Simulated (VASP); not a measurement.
# MgB2 (P6/mmm) in VASP: single point with LDA

Aim: the single point of MgB2 with LDA.

All numbers are computed with VASP 6.6.1; they aren't measurements. Logs are shortened: lines on timing, memory, paths and dates and some standing lists are left out, and cuts for length are marked.

### 1 The cell of the first run

It takes space group P6/mmm (No. 191, hexagonal). The conventional cell has a = 3.085 Å, b = 3.085 Å, c = 3.523 Å, α = 90.00°, β = 90.00°, γ = 120.00°. Mg (site symmetry 6/mmm) has 12 B at 2.51 Å and 6 Mg at 3.08 to 3.09 Å within 3.3 Å. Within 2.4 Å of B (site symmetry -6m2) lie 3 B at 1.78 Å.

### 2 Single point, LDA

INCAR reads:

```
SYSTEM = MgB2
PREC     = Accurate       ! precision mode
ENCUT    = 600            ! plane-wave cutoff, eV
EDIFF    = 1E-6           ! SCF threshold, eV
ISMEAR   = -1             ! smearing method
SIGMA    = 0.15           ! smearing width, eV
LREAL    = .FALSE.        ! projectors in reciprocal space
LASPH    = .TRUE.         ! aspherical terms in the spheres
NELM     = 120            ! most SCF steps
ALGO     = Normal         ! electronic algorithm
ISIF     = 2              ! what is computed and relaxed
LWAVE    = .FALSE.        ! write WAVECAR
LCHARG   = .FALSE.        ! write CHGCAR
NBANDS   = 11             ! bands
GGA_COMPAT= .FALSE.
```

KPOINTS reads:

```
regular mesh
0
G
  8 8 6
  0 0 0
```

POSCAR reads:

```
MgB2
1.0
    3.0850000000      0.0000000000      0.0000000000
   -1.5425000000      2.6716883707      0.0000000000
    0.0000000000      0.0000000000      3.5230000000
Mg B
1 2
Direct
    0.0000000000      0.0000000000      0.0000000000
    0.3333330000      0.6666670000      0.5000000000
    0.6666670000      0.3333330000      0.5000000000
```

Potentials or basis: VASP PAW LDA potentials, release 64 (Mg, B).

Started as:

```console
cat potpaw_LDA.64/Mg/POTCAR potpaw_LDA.64/B/POTCAR > POTCAR
mpirun -np 1 vasp_std > vasp.out
```

OUTCAR:

```text
SYSTEM = MgB2
   PREC = Accurate
   ENCUT = 600
   EDIFF = 1E-6
   ISMEAR = -1
   LREAL = .FALSE.
   LASPH = .TRUE.
   NELM = 120
   ISIF = 2

 ion  position               nearest neighbor table
   1  0.000  0.000  0.000-   2 2.51   3 2.51   2 2.51   3 2.51   3 2.51   3 2.51   2 2.51   2 2.51
                             3 2.51   3 2.51   2 2.51   2 2.51
   2  0.333  0.667  0.500-   3 1.78   3 1.78   3 1.78   1 2.51   1 2.51   1 2.51   1 2.51   1 2.51
                             1 2.51
   3  0.667  0.333  0.500-   2 1.78   2 1.78   2 1.78   1 2.51   1 2.51   1 2.51   1 2.51   1 2.51
                             1 2.51

  LATTYP: Found a hexagonal cell.
 ALAT       =     3.0850000000
 C/A-ratio  =     1.1419773096

  Lattice vectors:

 A1 = (   3.0850000000,   0.0000000000,   0.0000000000)
 A2 = (  -1.5425000000,   2.6716883707,   0.0000000000)
 A3 = (   0.0000000000,   0.0000000000,   3.5230000000)

Analysis of symmetry for initial positions (statically):
=====================================================================
 Subroutine PRICEL returns:
 Original cell was already a primitive cell.

 Routine SETGRP: Setting up the symmetry group for a
 hexagonal supercell.

 Subroutine GETGRP returns: Found 24 space group operations
 (whereof 24 operations were pure point group operations)
 out of a pool of 24 trial point group operations.

The static configuration has the point symmetry D_6h.

Analysis of symmetry for dynamics (positions and initial velocities):
=====================================================================
 Subroutine PRICEL returns:
 Original cell was already a primitive cell.

 Routine SETGRP: Setting up the symmetry group for a
 hexagonal supercell.

 Subroutine GETGRP returns: Found 24 space group operations
 (whereof 24 operations were pure point group operations)
 out of a pool of 24 trial point group operations.

The dynamic configuration has the point symmetry D_6h.

 Subroutine INISYM returns: Found 24 space group operations
 (whereof 24 operations are pure point group operations),
 and found     1 'primitive' translations

----------------------------------------------------------------------------------------

                                     Primitive cell

  volume of cell :      29.0371

  direct lattice vectors                    reciprocal lattice vectors
     3.085000000  0.000000000  0.000000000     0.324149109  0.187147575  0.000000000
    -1.542500000  2.671688371  0.000000000     0.000000000  0.374295150  0.000000000
     0.000000000  0.000000000  3.523000000     0.000000000  0.000000000  0.283848992

  length of vectors
     3.085000000  3.085000000  3.523000000     0.374295150  0.374295150  0.283848992

  position of ions in fractional coordinates (direct lattice)
     0.000000000  0.000000000  0.000000000
     0.333333000  0.666667000  0.500000000
     0.666667000  0.333333000  0.500000000

  ion indices of the primitive-cell ions
   primitive index   ion index
                 1           1
                 2           2
                 3           3

----------------------------------------------------------------------------------------

 KPOINTS: regular mesh

Automatic generation of k-mesh.
 Grid dimensions read from file:
 generate k-points for:    8    8    6

 Generating k-lattice:

  Cartesian coordinates                     Fractional coordinates (reciprocal lattice)
     0.040518639  0.023393447  0.000000000     0.125000000  0.000000000  0.000000000
     0.000000000  0.046786894  0.000000000     0.000000000  0.125000000  0.000000000
     0.000000000  0.000000000  0.047308165     0.000000000  0.000000000  0.166666667

  Length of vectors
     0.046786894  0.046786894  0.047308165

  Shift w.r.t. Gamma in fractional coordinates (k-lattice)
     0.000000000  0.000000000  0.000000000

 Subroutine IBZKPT returns following result:
 ===========================================

 Found     40 irreducible k-points:

 Following reciprocal coordinates:
            Coordinates               Weight
  0.000000  0.000000  0.000000      1.000000
  0.125000  0.000000  0.000000      6.000000
  0.250000  0.000000  0.000000      6.000000
  0.375000  0.000000  0.000000      6.000000
  0.500000  0.000000  0.000000      3.000000
  0.125000  0.125000  0.000000      6.000000
[... 16 lines left out ...]
  0.250000  0.000000  0.333333     12.000000
  0.375000  0.000000  0.333333     12.000000
 [... further k-points ...]
   k-points           NKPTS =     40   k-points in BZ     NKDIM =     40   number of bands    NBANDS=     11
   number of dos      NEDOS =    301   number of ions     NIONS =      3
   total plane-waves  NPLWV =  21952
   dimension x,y,z NGX =    28 NGY =   28 NGZ =   28
   dimension x,y,z NGXF=    56 NGYF=   56 NGZF=   56
   ions per type =               1   2
   NGX,Y,Z   is equivalent  to a cutoff of  15.09, 15.09, 13.21 a.u.
   NGXF,Y,Z  is equivalent  to a cutoff of  30.18, 30.18, 26.43 a.u.
 SYSTEM =  MgB2
   PREC   = accura    normal or accurate (medium, high low for compatibility)
   ISTART =      0    job   : 0-new  1-cont  2-samecut
   ICHARG =      2    charge: 1-file 2-atom 10-const
   ISPIN  =      1    spin polarized calculation?
   LNONCOLLINEAR =      F non collinear calculations
   LSORBIT =      F    spin-orbit coupling
   LASPH  =      T    aspherical Exc in radial PAW
   ENCUT  =  600.0 eV  44.10 Ry    6.64 a.u.   6.16  6.16  7.04*2*pi/ulx,y,z
   NELM   =    120;   NELMIN=  2; NELMDL= -5     # of ELM steps
   EDIFF  = 0.1E-05   stopping-criterion for ELM
   LREAL  =      F    real-space projection
   EDIFFG = 0.1E-04   stopping-criterion for IOM
   NSW    =      0    number of steps for IOM
   IBRION =     -1    ionic relax: 0-MD 1-quasi-New 2-CG
   NFREE  =      0    steps in history (QN), initial steepest desc. (CG)
   ISIF   =      2    stress and relaxation
   ISYM   =      2    0-nonsym 1-usesym 2-fastsym
   POTIM  = 0.5000    time-step for ionic-motion
   TEBEG  =    0.0;   TEEND  =   0.0 temperature during run
   PSTRESS=    0.0 pullay stress
   NELECT =       8.0000    total number of electrons
   NUPDOWN=      -1.0000    fix difference up-down
   EMIN   =  10.00;   EMAX   =-10.00  energy-range for DOS
   EFERMI =   0.00;   METHOD = LEGACY
   ISMEAR =    -1;   SIGMA  =   0.15  broadening in eV -4-tet -1-fermi 0-gaus
   EFERMI_NEDOS =   21; number of points for ismear=-14 and -15
   IALGO  =     38    algorithm
   IMIX   =      4    mixing-type and parameters
     AMIX     =   0.40;   BMIX     =  1.00
     AMIX_MAG =   1.60;   BMIX_MAG =  1.00
  volume/ion in A,a.u.               =       9.68        65.32
  Fermi-wavevector in a.u.,A,eV,Ry     =   1.065255  2.013040 15.439462  1.134768
  Thomas-Fermi vector in A             =   2.200801
   LORBIT       =      0    0 simple, 1 ext, 2 COOP (PROOUT), +10 PAW based schemes
   GGA     = CA    functional components
   LHFCALC =     F    Hartree Fock is set to
   AEXX    =    0.0000 exact exchange contribution
   IVDW    =     0    specifies the selected vdW correction
   LEPSILON=     F    determine dielectric tensor
   LRPA    =     F    only Hartree local field effects (RPA)
 non-spin polarized calculation
  energy-cutoff  :      600.00
  volume of cell :       29.04
 maximum number of plane-waves:       986
 NGX is ok and might be reduce to    28

 number of electron       8.0000000 magnetization

 Free energy of the ion-electron system (eV)
  ---------------------------------------------------
  ext. energy  EPLUGINS =         0.00000000
  ---------------------------------------------------
  free energy    TOTEN  =       -17.27288934 eV

  energy without entropy =      -17.21559899  energy(sigma->0) =      -17.24424416

 E-fermi :   5.1947     XC(G=0): -11.0947

 val. band max:        5.1353172163   @ k =   0.2500   0.2500   0.5000
 cond. band min:       5.2393967769   @ k =   0.3750   0.1250   0.3333
 fundamental gap:      0.1040795605
 Fermi energy:         5.1946622204

 k-point     1 :       0.0000    0.0000    0.0000
  band No.  band energies     occupation
      1      -7.0769      2.00000
      2       2.2848      2.00000
      3       5.5638      0.15725
      4       5.5639      0.15719
      5       6.8613      0.00003
      6      11.4754      0.00000
      7      11.4755      0.00000
      8      13.4288      0.00000
      9      15.0254      0.00000
     10      17.7312      0.00000
     11      21.2157      0.00000

 k-point     2 :       0.1250    0.0000    0.0000
  band No.  band energies     occupation
      1      -6.8073      2.00000
      2       2.5483      2.00000
      3       4.3261      1.99391
      4       4.9900      1.59287
      5       7.1055      0.00001
      6      11.2398      0.00000
      7      12.5881      0.00000
      8      13.9483      0.00000
      9      14.1269      0.00000
     10      18.9909      0.00000
     11      20.1483      0.00000

 k-point     3 :       0.2500    0.0000    0.0000
  band No.  band energies     occupation
      1      -6.0055      2.00000
      2       1.8806      2.00000
      3       3.3229      1.99999
      4       4.0095      1.99926
      5       7.8240      0.00000
      6      10.5550      0.00000
      7      11.9820      0.00000
      8      14.3990      0.00000
      9      15.1150      0.00000
     10      18.9340      0.00000
     11      19.3447      0.00000

 k-point     4 :       0.3750    0.0000    0.0000
  band No.  band energies     occupation
      1      -4.6968      2.00000
      2      -0.6230      2.00000
      3       3.2951      1.99999
      4       4.5147      1.97873
      5       8.7651      0.00000
      6       9.6160      0.00000
      7      10.1750      0.00000
      8      13.2684      0.00000
      9      17.9034      0.00000
     10      17.9045      0.00000
     11      19.4263      0.00000

 k-point     5 :       0.5000    0.0000    0.0000
  band No.  band energies     occupation
      1      -3.1863      2.00000
      2      -2.5545      2.00000
      3       3.0434      2.00000
      4       5.4280      0.34856
      5       8.2640      0.00000
      6       9.1146      0.00000
      7      10.5236      0.00000
      8      12.1989      0.00000
      9      17.5837      0.00000
     10      18.6344      0.00000
     11      19.3048      0.00000
[... 211 lines left out ...]
 k-point    21 :       0.0000    0.0000    0.3333
  band No.  band energies     occupation
      1      -6.2283      2.00000
      2      -1.2440      2.00000
      3       5.8380      0.02707
      4       5.8381      0.02706
      5      11.7241      0.00000
      6      11.7242      0.00000
      7      12.5256      0.00000
      8      13.1762      0.00000
      9      15.1630      0.00000
     10      17.8602      0.00000
     11      17.8602      0.00000

 k-point    22 :       0.1250    0.0000    0.3333
  band No.  band energies     occupation
      1      -5.9724      2.00000
      2      -0.9495      2.00000
      3       4.6766      1.93867
      4       5.2472      0.82660
      5      11.4538      0.00000
      6      11.8627      0.00000
      7      12.8593      0.00000
      8      12.8757      0.00000
      9      15.5760      0.00000
     10      16.8590      0.00000
     11      17.3994      0.00000

 k-point    23 :       0.2500    0.0000    0.3333
  band No.  band energies     occupation
      1      -5.2106      2.00000
      2      -0.0827      2.00000
      3       2.3479      2.00000
      4       4.2433      1.99649
      5       8.9878      0.00000
      6      11.1263      0.00000
      7      13.5494      0.00000
      8      15.3540      0.00000
      9      15.7622      0.00000
     10      16.0478      0.00000
     11      17.0462      0.00000

 k-point    24 :       0.3750    0.0000    0.3333
  band No.  band energies     occupation
      1      -3.9638      2.00000
      2      -0.0660      2.00000
      3       1.2923      2.00000
      4       3.5142      1.99997
      5       6.3058      0.00121
      6      10.6810      0.00000
      7      14.3170      0.00000
      8      14.8928      0.00000
      9      15.3562      0.00000
     10      18.0637      0.00000
     11      18.5742      0.00000

 [... further k-points ...]

------------------------ aborting loop because EDIFF is reached ----------------------------------------

  FORCE on cell =-STRESS in cart. coord.  units (eV):
  Direction    XX          YY          ZZ          XY          YZ          ZX
  --------------------------------------------------------------------------------------
  -------------------------------------------------------------------------------------
  Total       -1.5212463     -1.5212463     -1.3226256      0.0000000     -0.0000000      0.0000000
  in kB      -83.9375940    -83.9375940    -72.9783264      0.0000000     -0.0000000      0.0000000
  external PRESSURE =     -80.2845048 kB  Pullay stress =       0.0000000 kB

 VOLUME and BASIS-vectors are now :
 -----------------------------------------------------------------------------
  energy-cutoff  :      600.00
  volume of cell :       29.04
      direct lattice vectors                 reciprocal lattice vectors
     3.085000000  0.000000000  0.000000000     0.324149109  0.187147575  0.000000000
    -1.542500000  2.671688371  0.000000000     0.000000000  0.374295150  0.000000000
     0.000000000  0.000000000  3.523000000     0.000000000  0.000000000  0.283848992

 POSITION                                       TOTAL-FORCE (eV/Angst)
 -----------------------------------------------------------------------------------
      0.00000      0.00000      0.00000         0.000000      0.000000      0.000000
     -0.00000      1.78113      1.76150         0.000000      0.000000      0.000000
      1.54250      0.89056      1.76150        -0.000000     -0.000000      0.000000
 -----------------------------------------------------------------------------------
    total drift:                                0.000000     -0.000000      0.000000

  FREE ENERGIE OF THE ION-ELECTRON SYSTEM (eV)
  ---------------------------------------------------
  free  energy   TOTEN  =       -17.2728893371 eV

  energy  without entropy=      -17.2155989872  energy(sigma->0) =      -17.24424416
```

Run time: 9.2 s. Hardware: 1 thread of Intel Xeon (Emerald Rapids), shared host; peak memory 0.15 GiB.

What came out:

| Quantity | Value |
| --- | --- |
| Free energy | -17.2729 eV |
| Pressure | -8.0 GPa |
| Band gap on the k mesh | zero (bands 4 and 5 overlap by 2.55 eV) |

Levels at points of the mesh, in eV from the Fermi level:
```
           k point  band 1  band 2  band 3  band 4  band 5  band 6  band 7  band 8  band 9
(0.00, 0.00, 0.00)  -12.27   -2.91    0.37    0.37    1.67    6.28    6.28    8.23    9.83
(0.50, 0.00, 0.00)   -8.38   -7.75   -2.15    0.23    3.07    3.92    5.33    7.00   12.39
(0.00, 0.00, 0.50)  -10.97   -7.40    0.74    0.74    6.62    6.62    7.91    9.85   10.01
(0.50, 0.00, 0.50)   -7.39   -6.83   -3.53   -1.86   -1.30    5.78    8.60    8.84   12.89
```

Caveat: the cell stands under tension.

The gap in the log of VASP goes by the Fermi energy; the results here count the filled bands.